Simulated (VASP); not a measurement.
# CSO in VASP: single point with PBE+D3(BJ)

Aim: the single point of CSO with PBE+D3(BJ).

Program: VASP 6.6.1. These are calculated values, not measurements. Logs are shortened: lines on timing, memory, paths and dates and some standing lists are left out, and cuts for length are marked.

### 1 The cell of the first run

The cell holds a disordered packing, 36 atoms: a = 9.642 Å, b = 9.642 Å, c = 9.642 Å, α = 90.00°, β = 90.00°, γ = 90.00°.

### 2 Single point, PBE+D3(BJ)

Contents of INCAR:

```
PREC = Accurate
ENCUT = 1000
EDIFF = 1E-6
ISMEAR = -1
SIGMA = 0.05
LREAL = Auto
LASPH = True
NELM = 120
ALGO = Normal
ISIF = 2
LWAVE = False
LCHARG = False
GGA = PE
IVDW = 12
NBANDS = 120
GGA_COMPAT = False
```

Contents of KPOINTS:

```
Automatic mesh
0
Gamma
  1 1 1
```

Contents of POSCAR:

```
CSO
1.0
    9.6420030000      0.0000000000      0.0000000000
    0.0000000000      9.6420030000      0.0000000000
    0.0000000000      0.0000000000      9.6420030000
O C S
12 12 12
Direct
    0.2518563830      0.7128498093     -0.0476457018
    0.5521155718      0.6416612814      0.6334057353
    0.1255133399      0.3525512282      0.3498443218
    0.5672369113      0.5514932945      0.9018872946
    0.8964734817      0.7653803883      0.9732728770
    0.0679215719      0.0307923571      0.3076642893
    0.9952496385      0.5396181685      0.6502798226
    0.8836649397      0.3554033327      0.1724434228
    0.2906346327      0.5589917365      0.4600496391
    0.7211260980     -0.0475005038     -0.0456544143
    0.7634928137      0.6186266484      0.2864964883
    0.4603400352      0.2855941862      0.5625802025
    0.2777742343      0.7596658080      0.0585459266
    0.5271933643      0.7352103085      0.7152040919
    0.1384774512      0.2850548792      0.4512962711
    0.4656086500      0.4918791251      0.8663034019
    0.9668945343      0.8241544833      0.8872741483
    0.1107135105      0.0967018990      0.2177659559
    0.8942021694      0.4846607079      0.6871912402
    0.8470024330      0.3165835978      0.2870150528
    0.3431859542      0.4935903878      0.3735530885
    0.6586390815      0.0586600108     -0.0191557708
    0.7747041771      0.7212609247      0.3543143473
    0.4526860238      0.1910598866      0.4937770710
    0.2963284703      0.8057765591      0.2127358807
    0.5267888840      0.8946481348      0.7352517936
    0.1815494146      0.2066686766      0.5971684514
    0.3310515460      0.4111593825      0.8317670094
    1.0378963790      0.8884357327      0.7596346942
    0.2191868225      0.1778157505      0.1293403456
    0.7861437089      0.3816323227      0.7455089985
    0.7894210363      0.2756792339      0.4337895352
    0.4592199359      0.4173095569      0.2736775751
    0.6122483057      0.2057663745      0.0261978761
    0.7479151375      0.8700163234      0.4268200290
    0.4490664440      0.0784276877      0.3869527939
```

Potentials or basis: VASP PAW PBE potentials, release 64 (O_h, C_h, S).

Launch:

```bash
> cat potpaw_PBE.64/O_h/POTCAR potpaw_PBE.64/C_h/POTCAR potpaw_PBE.64/S/POTCAR > POTCAR
> mpirun -np 1 vasp_gam > vasp.out
```

OUTCAR:

```text
PREC = Accurate
   ENCUT = 1000
   EDIFF = 1E-6
   ISMEAR = -1
   LREAL = Auto
   LASPH = True
   NELM = 120
   ISIF = 2
   GGA = PE
   IVDW = 12
 IVDW          = 12

 ion  position               nearest neighbor table
   1  0.252  0.713  0.952-  13 1.15
   2  0.552  0.642  0.633-  14 1.22
   3  0.126  0.353  0.350-  15 1.18
   4  0.567  0.551  0.902-  16 1.19
   5  0.896  0.765  0.973-  17 1.21
   6  0.068  0.031  0.308-  18 1.15
   7  0.995  0.540  0.650-  19 1.16
   8  0.884  0.355  0.172-  20 1.22
   9  0.291  0.559  0.460-  21 1.16
  10  0.721  0.952  0.954-  22 1.21
  11  0.763  0.619  0.286-  23 1.19
  12  0.460  0.286  0.563-  24 1.13
  13  0.278  0.760  0.059-   1 1.15  25 1.56
  14  0.527  0.735  0.715-   2 1.22  26 1.55
  15  0.138  0.285  0.451-   3 1.18  27 1.65
  16  0.466  0.492  0.866-   4 1.19  28 1.55
  17  0.967  0.824  0.887-   5 1.21  29 1.54
[... 5 lines left out ...]
  23  0.775  0.721  0.354-  11 1.19  35 1.62
  24  0.453  0.191  0.494-  12 1.13  36 1.50
  25  0.296  0.806  0.213-  13 1.56
  26  0.527  0.895  0.735-  14 1.55
  27  0.182  0.207  0.597-  15 1.65
  28  0.331  0.411  0.832-  16 1.55
  29  0.038  0.888  0.760-  17 1.54
  30  0.219  0.178  0.129-  18 1.56
  31  0.786  0.382  0.746-  19 1.55
  32  0.789  0.276  0.434-  20 1.57
  33  0.459  0.417  0.274-  21 1.65
  34  0.612  0.206  0.026-  22 1.55
  35  0.748  0.870  0.427-  23 1.62
  36  0.449  0.078  0.387-  24 1.50

  LATTYP: Found a simple cubic cell.
 ALAT       =     9.6420030000

  Lattice vectors:

 A1 = (   9.6420030000,   0.0000000000,   0.0000000000)
 A2 = (   0.0000000000,   9.6420030000,   0.0000000000)
 A3 = (   0.0000000000,   0.0000000000,   9.6420030000)

Analysis of symmetry for initial positions (statically):
=====================================================================
 Subroutine PRICEL returns:
 Original cell was already a primitive cell.

 Routine SETGRP: Setting up the symmetry group for a
 simple cubic supercell.

 Subroutine GETGRP returns: Found  1 space group operations
 (whereof  1 operations were pure point group operations)
 out of a pool of 48 trial point group operations.

The static configuration has the point symmetry C_1 .

[... 155 lines left out ...]
   NELM   =    120;   NELMIN=  2; NELMDL= -5     # of ELM steps
   EDIFF  = 0.1E-05   stopping-criterion for ELM
   LREAL  =      T    real-space projection
   EDIFFG = 0.1E-04   stopping-criterion for IOM
   NSW    =      0    number of steps for IOM
   IBRION =     -1    ionic relax: 0-MD 1-quasi-New 2-CG
   NFREE  =      0    steps in history (QN), initial steepest desc. (CG)
   ISIF   =      2    stress and relaxation
   ISYM   =      2    0-nonsym 1-usesym 2-fastsym
   POTIM  = 0.5000    time-step for ionic-motion
   TEBEG  =    0.0;   TEEND  =   0.0 temperature during run
   PSTRESS=    0.0 pullay stress
   NELECT =     192.0000    total number of electrons
   NUPDOWN=      -1.0000    fix difference up-down
   EMIN   =  10.00;   EMAX   =-10.00  energy-range for DOS
   EFERMI =   0.00;   METHOD = LEGACY
   ISMEAR =    -1;   SIGMA  =   0.05  broadening in eV -4-tet -1-fermi 0-gaus
   EFERMI_NEDOS =   21; number of points for ismear=-14 and -15
   IALGO  =     38    algorithm
   IMIX   =      4    mixing-type and parameters
     AMIX     =   0.40;   BMIX     =  1.00
     AMIX_MAG =   1.60;   BMIX_MAG =  1.00
  volume/ion in A,a.u.               =      24.90       168.03
  Fermi-wavevector in a.u.,A,eV,Ry     =   0.979508  1.851002 13.053918  0.959436
  Thomas-Fermi vector in A             =   2.110366
   LORBIT       =      0    0 simple, 1 ext, 2 COOP (PROOUT), +10 PAW based schemes
   GGA     = PE    functional components
   LHFCALC =     F    Hartree Fock is set to
   AEXX    =    0.0000 exact exchange contribution
   IVDW    =    12    specifies the selected vdW correction
   LEPSILON=     F    determine dielectric tensor
   LRPA    =     F    only Hartree local field effects (RPA)
 non-spin polarized calculation
  energy-cutoff  :     1000.00
  volume of cell :      896.40
 maximum number of plane-waves:     32187
 NGX is ok and might be reduce to    98
   NGX = 49   NGY = 49   NGZ = 49

 number of electron     192.0000000 magnetization

 Free energy of the ion-electron system (eV)
  ---------------------------------------------------
  ext. energy  EPLUGINS =         0.00000000
  ---------------------------------------------------
  free energy    TOTEN  =      -234.79283150 eV

  energy without entropy =     -234.79283150  energy(sigma->0) =     -234.79283150

 E-fermi :  -0.6166     XC(G=0):  -6.7090

 val. band max:       -1.8967459290   @ k =   0.0000   0.0000   0.0000
 cond. band min:       1.3062713230   @ k =   0.0000   0.0000   0.0000
 fundamental gap:      3.2030172520
 Fermi energy:        -0.6166041673

 k-point     1 :       0.0000    0.0000    0.0000
  band No.  band energies     occupation
      1     -24.2349      2.00000
      2     -24.0648      2.00000
      3     -24.0419      2.00000
      4     -23.9211      2.00000
      5     -23.7479      2.00000
      6     -23.5618      2.00000
[... 100 lines left out ...]
    107       2.6276      0.00000
    108       2.6642      0.00000
 [bands above 108 left out]

------------------------ aborting loop because EDIFF is reached ----------------------------------------

 Edisp (eV)   -3.35115

 E8    (eV) :    -1.0425

  FORCE on cell =-STRESS in cart. coord.  units (eV):
  Direction    XX          YY          ZZ          XY          YZ          ZX
  --------------------------------------------------------------------------------------
  -------------------------------------------------------------------------------------
  Total       1.89459     3.96925    -2.13239     4.15765     6.19906     2.85457
  in kB       3.38628     7.09442    -3.81131     7.43117    11.07987     5.10211
  external pressure =        2.22 kB  Pullay stress =        0.00 kB

 VOLUME and BASIS-vectors are now :
 -----------------------------------------------------------------------------
  energy-cutoff  :     1000.00
  volume of cell :      896.40
      direct lattice vectors                 reciprocal lattice vectors
     9.642003000  0.000000000  0.000000000     0.103712890  0.000000000  0.000000000
     0.000000000  9.642003000  0.000000000     0.000000000  0.103712890  0.000000000
     0.000000000  0.000000000  9.642003000     0.000000000  0.000000000  0.103712890

 POSITION                                       TOTAL-FORCE (eV/Angst)
 -----------------------------------------------------------------------------------
      2.42840      6.87330      9.18260        -0.112350     -0.518207     -2.226426
      5.32350      6.18690      6.10730        -1.148077      1.226586      3.087342
      1.21020      3.39930      3.37320        -0.396905     -0.978413      1.530435
      5.46930      5.31750      8.69600        -1.135283     -0.600172     -0.156394
      8.64380      7.37980      9.38430         2.691659      1.441383     -1.972987
      0.65490      0.29690      2.96650        -2.043232     -1.135778      1.223383
[... 28 lines left out ...]
      7.21140      8.38870      4.11540         0.894589     -1.909290     -0.613772
      4.32990      0.75620      3.73100        -0.007470     -3.009468     -2.170782
 -----------------------------------------------------------------------------------
    total drift:                               -0.012656     -0.010251      0.007579

  FREE ENERGIE OF THE ION-ELECTRON SYSTEM (eV)
  ---------------------------------------------------
  free  energy   TOTEN  =      -238.1439783238 eV

  energy  without entropy=     -238.1439783238  energy(sigma->0) =     -238.14397832
```

OSZICAR:

```text
N       E                     dE             d eps       ncg     rms          rms(c)
DAV:   1     0.254394643889E+04    0.25439E+04   -0.13452E+05   240   0.241E+03
DAV:   2     0.239531867300E+03   -0.23044E+04   -0.22155E+04   328   0.372E+02
DAV:   3    -0.218696121961E+03   -0.45823E+03   -0.45009E+03   296   0.178E+02
[... 12 lines left out ...]
DAV:  16    -0.234792840453E+03    0.20887E-04   -0.66725E-05   288   0.308E-02    0.281E-02
DAV:  17    -0.234792835625E+03    0.48280E-05   -0.38488E-05   344   0.233E-02    0.158E-02
DAV:  18    -0.234792833374E+03    0.22508E-05   -0.59726E-06   280   0.969E-03    0.155E-02
DAV:  19    -0.234792831680E+03    0.16943E-05   -0.29101E-06   240   0.639E-03    0.105E-02
DAV:  20    -0.234792831503E+03    0.17669E-06   -0.14734E-06   192   0.435E-03
   1 F= -.23814398E+03 E0= -.23814398E+03  d E =-.242973E-10
```

stdout:

```text
POSCAR found type information on POSCAR O C S
 POSCAR found :  3 types and      36 ions
 scaLAPACK will be used
 LDA part: xc-table for (Slater+PW92), standard interpolation
 POSCAR, INCAR and KPOINTS ok, starting setup
 FFT: planning ... GRIDC
 FFT: planning ... GRID_SOFT
 FFT: planning ... GRID
 WAVECAR not read
 entering main loop
```

Run time: 12 min. Hardware: 1 thread of Intel Xeon Platinum 8259CL at 2.50GHz (Skylake/Cascade Lake), shared host; peak memory 1.6 GiB.

What came out:

| Item | Value |
| --- | --- |
| Free energy | -238.1440 eV |
| Pressure | 0.2 GPa |
| Largest force | 5.857 eV/Å |
| Band gap on the k mesh | 3.20 eV |
| Dispersion energy per atom | -0.093 eV |

Forces in eV/Å, atoms in the order of the input:
```
O   -0.112 -0.518 -2.226
O   -1.148  1.227  3.087
O   -0.397 -0.978  1.530
O   -1.135 -0.600 -0.156
O    2.692  1.441 -1.973
O   -2.043 -1.136  1.223
O    0.072  0.997 -0.478
O   -1.035 -1.395  3.686
O   -0.678 -0.011 -0.077
O   -2.549  3.269  0.785
O    0.925  1.575  1.480
O    0.791  3.403  3.199
C   -0.035  0.241  2.405
C    1.738 -1.782 -5.302
C    1.059 -0.334  2.240
C    1.001  0.365  1.052
C   -2.933 -2.419  2.437
C    2.445  0.577 -0.799
C    0.958 -0.908  0.336
C    0.448  1.251 -3.244
C    3.531 -0.618 -1.352
C    3.050 -2.917 -0.274
C   -1.788  0.383 -0.862
C    0.373 -0.870 -0.868
S    0.311  0.157 -0.114
S   -0.881  0.834  1.241
S   -2.079  1.300 -2.790
S   -0.131  0.015 -0.087
S    0.591  0.626 -0.538
S   -0.451  0.145 -1.253
S   -0.838 -0.105  0.386
S    0.415  0.014 -0.903
S   -2.418  1.565  1.106
S   -0.636  0.124 -0.115
S    0.895 -1.909 -0.614
S   -0.007 -3.009 -2.171
```

Stress tensor (GPa, compression positive):
```
 0.34  0.74  0.51
 0.74  0.71  1.11
 0.51  1.11 -0.38
```

Caveat: the k points lie up to 0.65 Å⁻¹ apart; the atoms stand as in a frame of molecular dynamics.
